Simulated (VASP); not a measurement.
# AlCo (WC type) (P-6m2) in VASP: single point with PBE

Aim: the single point of AlCo (WC type) with PBE.

All numbers are computed with VASP 6.6.1; they aren't measurements. Logs are shortened: lines on timing, memory, paths and dates and some standing lists are left out, and cuts for length are marked.

## (1) The cell of the first run

Symmetry: P-6m2, No. 187, hexagonal system. Conventional cell: a = 2.604 Å, b = 2.604 Å, c = 3.685 Å, α = 90.00°, β = 90.00°, γ = 120.00°. Co (site symmetry -6m2) has 6 Al at 2.38 Å and 6 Co at 2.60 Å within 3.1 Å. Within 3.1 Å of Al (site symmetry -6m2) lie 6 Co at 2.38 Å and 6 Al at 2.60 Å.

## (2) Single point, PBE

File INCAR:

```
PREC = Accurate
ENCUT = 690
EDIFF = 1E-6
ISMEAR = -1
SIGMA = 0.08
LREAL = F
LASPH = T
NELM = 120
ALGO = Normal
ISIF = 2
LWAVE = F
LCHARG = T
GGA = PE
LELF = T
LVHAR = T
NBANDS = 17
GGA_COMPAT = F
```

File KPOINTS:

```
Automatic mesh
0
Gamma
  15 15 13
```

File POSCAR:

```
AlCo
1.0
    2.6037275395      0.0000000000      0.0000000000
   -1.3018637698      2.2548941938      0.0000000000
    0.0000000000      0.0000000000      3.6850986673
Co Al
1 1
Direct
    0.0000000000      0.0000000000      0.0000000000
    0.3333333333      0.6666666667      0.5000000000
```

Potentials or basis: VASP PAW PBE potentials, release 64 (Co_sv, Al).

On the command line:

```bash
$ cat potpaw_PBE.64/Co_sv/POTCAR potpaw_PBE.64/Al/POTCAR > POTCAR
$ mpirun -np 1 vasp_std > vasp.out
```

OUTCAR:

```text
PREC = Accurate
   ENCUT = 690
   EDIFF = 1E-6
   ISMEAR = -1
   LREAL = F
   LASPH = T
   NELM = 120
   ISIF = 2
   GGA = PE

 ion  position               nearest neighbor table
   1  0.000  0.000  0.000-   2 2.38   2 2.38   2 2.38   2 2.38   2 2.38   2 2.38
   2  0.333  0.667  0.500-   1 2.38   1 2.38   1 2.38   1 2.38   1 2.38   1 2.38

  LATTYP: Found a hexagonal cell.
 ALAT       =     2.6037275395
 C/A-ratio  =     1.4153165458

  Lattice vectors:

 A1 = (   2.6037275395,   0.0000000000,   0.0000000000)
 A2 = (  -1.3018637698,   2.2548941938,   0.0000000000)
 A3 = (   0.0000000000,   0.0000000000,   3.6850986673)

Analysis of symmetry for initial positions (statically):
=====================================================================
 Subroutine PRICEL returns:
 Original cell was already a primitive cell.

 Routine SETGRP: Setting up the symmetry group for a
 hexagonal supercell.

 Subroutine GETGRP returns: Found 12 space group operations
 (whereof 12 operations were pure point group operations)
 out of a pool of 24 trial point group operations.

The static configuration has the point symmetry D_3h.

Analysis of symmetry for dynamics (positions and initial velocities):
=====================================================================
 Subroutine PRICEL returns:
 Original cell was already a primitive cell.

 Routine SETGRP: Setting up the symmetry group for a
 hexagonal supercell.

 Subroutine GETGRP returns: Found 12 space group operations
 (whereof 12 operations were pure point group operations)
 out of a pool of 24 trial point group operations.

The dynamic configuration has the point symmetry D_3h.

 Subroutine INISYM returns: Found 12 space group operations
 (whereof 12 operations are pure point group operations),
 and found     1 'primitive' translations

----------------------------------------------------------------------------------------

                                     Primitive cell

  volume of cell :      21.6357

  direct lattice vectors                    reciprocal lattice vectors
     2.603727539  0.000000000  0.000000000     0.384064763  0.221739894  0.000000000
    -1.301863770  2.254894194  0.000000000     0.000000000  0.443479788  0.000000000
     0.000000000  0.000000000  3.685098667     0.000000000  0.000000000  0.271363155

  length of vectors
     2.603727539  2.603727540  3.685098667     0.443479788  0.443479788  0.271363155

  position of ions in fractional coordinates (direct lattice)
     0.000000000  0.000000000  0.000000000
     0.333333333  0.666666667  0.500000000

  ion indices of the primitive-cell ions
   primitive index   ion index
                 1           1
                 2           2

----------------------------------------------------------------------------------------

 KPOINTS: Automatic mesh

Automatic generation of k-mesh.
 Grid dimensions read from file:
 generate k-points for:   15   15   13

 Generating k-lattice:

  Cartesian coordinates                     Fractional coordinates (reciprocal lattice)
     0.025604318  0.014782660  0.000000000     0.066666667  0.000000000  0.000000000
     0.000000000  0.029565319  0.000000000     0.000000000  0.066666667  0.000000000
     0.000000000  0.000000000  0.020874089     0.000000000  0.000000000  0.076923077

  Length of vectors
     0.029565319  0.029565319  0.020874089

  Shift w.r.t. Gamma in fractional coordinates (k-lattice)
     0.000000000  0.000000000  0.000000000

 Subroutine IBZKPT returns following result:
 ===========================================

 Found    189 irreducible k-points:

 Following reciprocal coordinates:
            Coordinates               Weight
  0.000000  0.000000  0.000000      1.000000
  0.066667  0.000000  0.000000      6.000000
  0.133333 -0.000000  0.000000      6.000000
  0.200000  0.000000  0.000000      6.000000
  0.266667 -0.000000  0.000000      6.000000
  0.333333  0.000000  0.000000      6.000000
[... 16 lines left out ...]
  0.333333  0.200000  0.000000     12.000000
  0.400000  0.200000  0.000000      6.000000
 [... further k-points ...]
   k-points           NKPTS =    189   k-points in BZ     NKDIM =    189   number of bands    NBANDS=     17
   number of dos      NEDOS =    301   number of ions     NIONS =      2
   total plane-waves  NPLWV =  18432
   dimension x,y,z NGX =    24 NGY =   24 NGZ =   32
   dimension x,y,z NGXF=    48 NGYF=   48 NGZF=   64
   ions per type =               1   1
   NGX,Y,Z   is equivalent  to a cutoff of  15.32, 15.32, 14.44 a.u.
   NGXF,Y,Z  is equivalent  to a cutoff of  30.65, 30.65, 28.87 a.u.
 SYSTEM =  unknown system
   PREC   = accura    normal or accurate (medium, high low for compatibility)
   ISTART =      0    job   : 0-new  1-cont  2-samecut
   ICHARG =      2    charge: 1-file 2-atom 10-const
   ISPIN  =      1    spin polarized calculation?
   LNONCOLLINEAR =      F non collinear calculations
   LSORBIT =      F    spin-orbit coupling
   LASPH  =      T    aspherical Exc in radial PAW
   ENCUT  =  690.0 eV  50.71 Ry    7.12 a.u.   5.58  5.58  7.89*2*pi/ulx,y,z
   NELM   =    120;   NELMIN=  2; NELMDL= -5     # of ELM steps
   EDIFF  = 0.1E-05   stopping-criterion for ELM
   LREAL  =      F    real-space projection
   EDIFFG = 0.1E-04   stopping-criterion for IOM
   NSW    =      0    number of steps for IOM
   IBRION =     -1    ionic relax: 0-MD 1-quasi-New 2-CG
   NFREE  =      0    steps in history (QN), initial steepest desc. (CG)
   ISIF   =      2    stress and relaxation
   ISYM   =      2    0-nonsym 1-usesym 2-fastsym
   POTIM  = 0.5000    time-step for ionic-motion
   TEBEG  =    0.0;   TEEND  =   0.0 temperature during run
   PSTRESS=    0.0 pullay stress
   NELECT =      20.0000    total number of electrons
   NUPDOWN=      -1.0000    fix difference up-down
   EMIN   =  10.00;   EMAX   =-10.00  energy-range for DOS
   EFERMI =   0.00;   METHOD = LEGACY
   ISMEAR =    -1;   SIGMA  =   0.08  broadening in eV -4-tet -1-fermi 0-gaus
   EFERMI_NEDOS =   21; number of points for ismear=-14 and -15
   IALGO  =     38    algorithm
   IMIX   =      4    mixing-type and parameters
     AMIX     =   0.40;   BMIX     =  1.00
     AMIX_MAG =   1.60;   BMIX_MAG =  1.00
  volume/ion in A,a.u.               =      10.82        73.00
  Fermi-wavevector in a.u.,A,eV,Ry     =   1.594757  3.013654 34.603021  2.543250
  Thomas-Fermi vector in A             =   2.692782
   LORBIT       =      0    0 simple, 1 ext, 2 COOP (PROOUT), +10 PAW based schemes
   GGA     = PE    functional components
   LHFCALC =     F    Hartree Fock is set to
   AEXX    =    0.0000 exact exchange contribution
   IVDW    =     0    specifies the selected vdW correction
   LEPSILON=     F    determine dielectric tensor
   LRPA    =     F    only Hartree local field effects (RPA)
 non-spin polarized calculation
  energy-cutoff  :      690.00
  volume of cell :       21.64
 maximum number of plane-waves:       916
 NGX is ok and might be reduce to    24
   NGX = 11   NGY = 11   NGZ = 15

 number of electron      20.0000025 magnetization

 Free energy of the ion-electron system (eV)
  ---------------------------------------------------
  ext. energy  EPLUGINS =         0.00000000
  ---------------------------------------------------
  free energy    TOTEN  =       -11.32458107 eV

  energy without entropy =      -11.28808569  energy(sigma->0) =      -11.30633338

 E-fermi :  12.2265     XC(G=0): -12.8412

 val. band max:       12.2020822169   @ k =   0.3333   0.0667   0.4615
 cond. band min:      12.2271751277   @ k =   0.2667   0.2000   0.3077
 fundamental gap:      0.0250929108
 Fermi energy:        12.2265120429

 k-point     1 :       0.0000    0.0000    0.0000
  band No.  band energies     occupation
      1     -82.5118      2.00000
      2     -45.7749      2.00000
      3     -45.7749      2.00000
      4     -45.7257      2.00000
      5       0.6384      2.00000
      6       8.4110      2.00000
[... 9 lines left out ...]
     16      29.1896      0.00000
     17      29.8812      0.00000

 k-point     2 :       0.0667    0.0000    0.0000
  band No.  band energies     occupation
      1     -82.5109      2.00000
      2     -45.7818      2.00000
      3     -45.7766      2.00000
      4     -45.7248      2.00000
      5       0.7701      2.00000
      6       8.4937      2.00000
[... 9 lines left out ...]
     16      29.9851      0.00000
     17      31.4497      0.00000

 k-point     3 :       0.1333   -0.0000    0.0000
  band No.  band energies     occupation
      1     -82.5084      2.00000
      2     -45.8012      2.00000
      3     -45.7813      2.00000
      4     -45.7221      2.00000
      5       1.1623      2.00000
      6       8.7205      2.00000
[... 9 lines left out ...]
     16      30.8608      0.00000
     17      31.5767      0.00000

 k-point     4 :       0.2000    0.0000    0.0000
  band No.  band energies     occupation
      1     -82.5047      2.00000
      2     -45.8298      2.00000
      3     -45.7883      2.00000
      4     -45.7180      2.00000
      5       1.8054      2.00000
      6       9.0147      2.00000
[... 9 lines left out ...]
     16      28.6316      0.00000
     17      32.9824      0.00000

 k-point     5 :       0.2667   -0.0000    0.0000
  band No.  band energies     occupation
      1     -82.5004      2.00000
      2     -45.8628      2.00000
      3     -45.7962      2.00000
      4     -45.7134      2.00000
      5       2.6821      2.00000
      6       9.2075      2.00000
[... 9 lines left out ...]
     16      26.4905      0.00000
     17      31.3920      0.00000

 k-point     6 :       0.3333    0.0000    0.0000
  band No.  band energies     occupation
      1     -82.4963      2.00000
      2     -45.8941      2.00000
      3     -45.8038      2.00000
      4     -45.7090      2.00000
      5       3.7635      2.00000
      6       9.1436      2.00000
[... 9 lines left out ...]
     16      24.8821      0.00000
     17      29.4552      0.00000

 k-point     7 :       0.4000    0.0000    0.0000
  band No.  band energies     occupation
      1     -82.4931      2.00000
      2     -45.9184      2.00000
      3     -45.8098      2.00000
      4     -45.7057      2.00000
      5       4.9923      2.00000
      6       8.8667      2.00000
[... 9 lines left out ...]
     16      24.0927      0.00000
     17      27.9847      0.00000

 k-point     8 :       0.4667    0.0000    0.0000
  band No.  band energies     occupation
      1     -82.4914      2.00000
      2     -45.9318      2.00000
      3     -45.8133      2.00000
      4     -45.7038      2.00000
      5       6.1763      2.00000
      6       8.1977      2.00000
[... 9 lines left out ...]
     16      23.4632      0.00000
     17      27.2295      0.00000
[... 203 lines left out ...]
      1     -82.4921      2.00000
      2     -45.9130      2.00000
      3     -45.8250      2.00000
      4     -45.7046      2.00000
      5       5.3329      2.00000
      6       8.9556      2.00000
[... 9 lines left out ...]
     16      25.5984      0.00000
     17      27.7314      0.00000

 k-point    20 :       0.4000    0.1333    0.0000
  band No.  band energies     occupation
      1     -82.4905      2.00000
      2     -45.9236      2.00000
      3     -45.8295      2.00000
      4     -45.7030      2.00000
      5       6.5064      2.00000
      6       8.3376      2.00000
[... 9 lines left out ...]
     16      24.3730      0.00000
     17      27.4854      0.00000

 k-point    21 :       0.2000    0.2000    0.0000
  band No.  band energies     occupation
      1     -82.4953      2.00000
      2     -45.8872      2.00000
      3     -45.8203      2.00000
      4     -45.7080      2.00000
      5       4.0077      2.00000
      6       9.3062      2.00000
[... 9 lines left out ...]
     16      27.1944      0.00000
     17      28.6007      0.00000

 k-point    22 :       0.2667    0.2000    0.0000
  band No.  band energies     occupation
      1     -82.4923      2.00000
      2     -45.9023      2.00000
      3     -45.8341      2.00000
      4     -45.7048      2.00000
      5       5.1369      2.00000
      6       9.1469      2.00000
[... 9 lines left out ...]
     16      26.1026      0.00000
     17      26.9877      0.00000

 k-point    23 :       0.3333    0.2000    0.0000
  band No.  band energies     occupation
      1     -82.4903      2.00000
      2     -45.9117      2.00000
      3     -45.8443      2.00000
      4     -45.7027      2.00000
      5       6.3484      2.00000
      6       8.7930      2.00000
[... 9 lines left out ...]
     16      25.3095      0.00000
     17      25.6430      0.00000

 k-point    24 :       0.4000    0.2000    0.0000
  band No.  band energies     occupation
      1     -82.4895      2.00000
      2     -45.9148      2.00000
      3     -45.8479      2.00000
      4     -45.7018      2.00000
      5       7.1780      2.00000
      6       8.2779      2.00000
[... 9 lines left out ...]
     16      24.4568      0.00000
     17      25.5096      0.00000

 [... further k-points ...]
[... 5 lines left out ...]
  --------------------------------------------------------------------------------------
  -------------------------------------------------------------------------------------
  Total        3.2901465      3.2901465      3.2885291     -0.0000000     -0.0000000      0.0000000
  in kB      243.6435948    243.6435948    243.5238226     -0.0000000     -0.0000000      0.0000000
  external PRESSURE =     243.6036707 kB  Pullay stress =       0.0000000 kB

 VOLUME and BASIS-vectors are now :
 -----------------------------------------------------------------------------
  energy-cutoff  :      690.00
  volume of cell :       21.64
      direct lattice vectors                 reciprocal lattice vectors
     2.603727539  0.000000000  0.000000000     0.384064763  0.221739894  0.000000000
    -1.301863770  2.254894194  0.000000000     0.000000000  0.443479788  0.000000000
     0.000000000  0.000000000  3.685098667     0.000000000  0.000000000  0.271363155

 POSITION                                       TOTAL-FORCE (eV/Angst)
 -----------------------------------------------------------------------------------
      0.00000      0.00000      0.00000         0.000000     -0.000000      0.000000
     -0.00000      1.50326      1.84255        -0.000000      0.000000      0.000000
 -----------------------------------------------------------------------------------
    total drift:                                0.000000     -0.000000      0.000000

  FREE ENERGIE OF THE ION-ELECTRON SYSTEM (eV)
  ---------------------------------------------------
  free  energy   TOTEN  =       -11.3245810696 eV

  energy  without entropy=      -11.2880856900  energy(sigma->0) =      -11.30633338
```

It took 48 s on 1 thread of AMD EPYC 9R45 (Zen 5), shared host; peak memory 0.2 GiB.

Results:

| Quantity | Value |
| --- | --- |
| Free energy | -11.3246 eV |
| Pressure | 24.4 GPa |
| Band gap on the k mesh | zero (bands 10 and 11 overlap by 1.89 eV) |

Caveat: the cell stands under pressure; the run has no spin polarisation. Spin polarisation is off, so any magnetic state and its effect on volume and gap are missing.

The gap in the log of VASP goes by the Fermi energy; the results here count the filled bands.